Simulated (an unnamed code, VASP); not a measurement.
# Two plane-wave programs on Ta2N

File INCAR:

```
SYSTEM = Ta2N
  PREC = Accurate
  ENCUT = 520
  EDIFF = 1E-7
  ISMEAR = 0
  SIGMA = 0.15
  LREAL = .False.
  LASPH = .True.
  NELM = 60
  ALGO = Normal
  ISIF = 2
  LWAVE = .False.
  LCHARG = .False.
  NBANDS = 50
```

The input KPOINTS:

```
regular mesh
0
Gamma
  9 9 8
  0 0 0
```

POSCAR

```
Ta2N
1.0
    5.1945250684      0.0000000000      0.0000000000
   -2.5972625342      4.4985906699      0.0000000000
    0.0000000000      0.0000000000      4.9483045802
Ta N
6 3
Direct
    0.6191173904      0.6191173904      0.7526041962
    0.0000000000      0.3808826096      0.7526041962
    0.3808826096      0.0000000000      0.7526041962
    0.3808826096      0.3808826096      0.2473958038
    0.0000000000      0.6191173904      0.2473958038
    0.6191173904      0.0000000000      0.2473958038
    0.6666666667      0.3333333333      0.5000000000
    0.3333333333      0.6666666667      0.5000000000
    0.0000000000      0.0000000000      0.0000000000
```

Input for the unnamed code:

```yaml
crystal:
  lattice:
    - [5.1945250684, 0.0, 0.0]
    - [-2.5972625342, 4.4985906699, 0.0]
    - [0.0, 0.0, 4.9483045802]
  atoms:
    - { symbol: Ta, position: [0.6191173904, 0.6191173904, 0.7526041962] }
    - { symbol: Ta, position: [0.0, 0.3808826096, 0.7526041962] }
    - { symbol: Ta, position: [0.3808826096, 0.0, 0.7526041962] }
    - { symbol: Ta, position: [0.3808826096, 0.3808826096, 0.2473958038] }
    - { symbol: Ta, position: [0.0, 0.6191173904, 0.2473958038] }
    - { symbol: Ta, position: [0.6191173904, 0.0, 0.2473958038] }
    - { symbol: "N", position: [0.6666666667, 0.3333333333, 0.5] }
    - { symbol: "N", position: [0.3333333333, 0.6666666667, 0.5] }
    - { symbol: "N", position: [0.0, 0.0, 0.0] }
basis:
  ecutwfc: 520.0
kpoints:
  mp_grid: { grid: [9, 9, 8] }
hamiltonian:
  xc: lda
  pseudopotentials: { kind: paw, paw: { folder: soft_1 } }
scf:
  occupations: { method: gaussian, width: 0.15 }
output:
  forces: true
  stress: true
  eigenvalues: true
  write_density: true
  write_potential: true
  elf: true
  volumetric_format: npy
```

Alike in both runs: task single point; functional LDA; k mesh 9 × 9 × 8; occupations gaussian, width 0.15 eV; no spin polarisation.

|  | VASP | unnamed code |
| --- | --- | --- |
| version | VASP 6.6.1 | unnamed code |
| potentials or method | VASP PAW LDA potentials, release 64 (Ta_pv, N), cutoff 520 eV | scalar-relativistic, plane waves, PAW |
| valence electrons in the cell | 81 | 93 |

|  | VASP | unnamed code | unnamed code less VASP |
| --- | --- | --- | --- |
| gap on the k mesh at the Fermi level (eV) | none | none | - |
| pressure (GPa) | 18.4 | 16.6 | -1.73 |
| traceless stress, the component that is largest in VASP (GPa) | -4.45 | -4.47 | -0.021 |
| rms of the force components (eV/Å) | 3.088 | 3.062 | -0.0261 |

LDA's correlation is that of Perdew and Zunger in VASP and of Perdew and Wang (1992) in the unnamed code. Atom by atom the forces differ by 0.030 eV/Å (rms over components). A gap of «none» marks a metal or a gap that the smearing closes. VASP's potentials hold 81 valence electrons a cell and the unnamed code's 93, so a difference there can come from the potentials and not from the codes.

Spin-orbit coupling is off throughout.

Time and hardware:

|  | unnamed code | VASP |
| --- | --- | --- |
| wall time | 10 s | not given |
| run on | 4 threads | 1 core |
| processor | AMD EPYC 7R43 (Zen 3) | AMD EPYC 9R45 (Zen 5) |
| launch command | `dft run input.yaml --threads 4 --pin off --max-ram 8192MiB --backend cpu --events-out ev --progress --plain --runs-dir out` | `mpirun -np 1 vasp_std > vasp.out` |

Each run was timed once on a shared host, so it is rough. A run may also have computed things that aren't shown. The unnamed code was a development build.
